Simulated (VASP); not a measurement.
Crystal: BaTl.

```xyz
2
Lattice="0.0000 3.2919 3.2919 3.2919 0.0000 3.2919 3.2919 3.2919 0.0000" Properties=species:S:1:pos:R:3 pbc="T T T"
Ba    1.6460    1.6460    1.6460
Tl    0.0000    0.0000    0.0000
```

The cell was generated, and may not be a known phase.

```yaml
Program: VASP 6.6.1
Task: relaxation of cell and atoms
Functional: PBE
Potentials_or_basis: VASP PAW PBE potentials, release 64 (Ba_sv, Tl_d)
Cutoff: 500 eV
k_mesh: 4 × 4 × 4
Occupations: gaussian, width 0.1 eV
Spin: no spin polarisation
```

At the start: pressure 21.3 GPa; volume 35.67 Å³/atom.

Where does the relaxation end?

Over 4 steps the energy falls by 1062.5 meV/atom and the volume is 62.35 Å³/atom (+74.8 %); space group F-43m (No. 216, to 0.1 Å) before and after.

The path:
```
step  energy change (eV)  largest force (eV/Å)  pressure (GPa)  volume (Å³)
   1              0.0000                0.0000           21.33        71.35
   2             -2.1079                0.0000           -0.63       132.49
   3             -2.1193                0.0000            0.43       119.96
   4             -2.1249                0.0000           -0.04       124.70
```

Final structure:
```xyz
2
Lattice="0.0000 3.9653 3.9653 3.9653 0.0000 3.9653 3.9653 3.9653 0.0000" Properties=species:S:1:pos:R:3 pbc="T T T"
Ba    1.9826    1.9826    1.9826
Tl    7.9306    3.9653    3.9653
```

Caveat: the k points lie up to 0.34 Å⁻¹ apart in the final cell, too coarse for converged energies and pressures of a metal; the volume moved by over 15 % at a fixed basis, so the end points are rough.

Timing: the PBE cell relaxation behind this (2 atoms in its input) took 72 s on one MPI rank of Intel Xeon 8481C. Launch command: `mpirun -np 1 vasp_std > vasp.out`. The host was shared with other jobs.
